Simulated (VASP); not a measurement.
Here is a VASP 6.6.1 calculation.

The input INCAR:

```
SYSTEM = SrO
  ALGO = Normal
  EDIFF = 1E-7
  EDIFFG = -0.002
  ENCUT = 600
  GGA_COMPAT = .False.
  IBRION = 2
  ISIF = 3
  ISMEAR = 0
  LASPH = .True.
  LCHARG = .False.
  LREAL = .False.
  LWAVE = .False.
  NELM = 120
  NELMIN = 4
  NSW = 100
  PREC = Accurate
  SIGMA = 0.02
```

The input KPOINTS:

```
k-points
0
Gamma
  8 8 8
  0 0 0
```

The input POSCAR:

```
SrO
1.0
    0.0000000000      2.5650000000      2.5650000000
    2.5650000000      0.0000000000      2.5650000000
    2.5650000000      2.5650000000      0.0000000000
Sr O
1 1
Direct
    0.0000000000      0.0000000000      0.0000000000
    0.5000000000      0.5000000000      0.5000000000
```

Potentials or basis: VASP PAW LDA potentials, release 64 (Sr_sv, O).

Run with:

```bash
$ cat potpaw_LDA.64/Sr_sv/POTCAR potpaw_LDA.64/O/POTCAR > POTCAR
$ mpirun -np 1 vasp_std > vasp.out
```

Problem. What does it give for the band gap on the k mesh?

Solution. 3.07 eV (least direct gap 3.12 eV).

Problem. Estimate the relaxed volume.

Solution. 16.34 Å³/atom.

Step by step:
| step | energy change (eV) | largest force (eV/Å) | pressure (GPa) | volume (Å³) |
| --- | --- | --- | --- | --- |
| 1 | 0.0000 | 0.0000 | -3.09 | 33.75 |
| 2 | -0.0080 | 0.0000 | 1.67 | 32.19 |
| 3 | -0.0106 | 0.0000 | 0.00 | 32.69 |

A k mesh can miss the band edges.

The LDA cell relaxation behind this (2 atoms in its input) took 29 s on one MPI rank of Intel Xeon 8481C. The host was shared, so the time is rough.
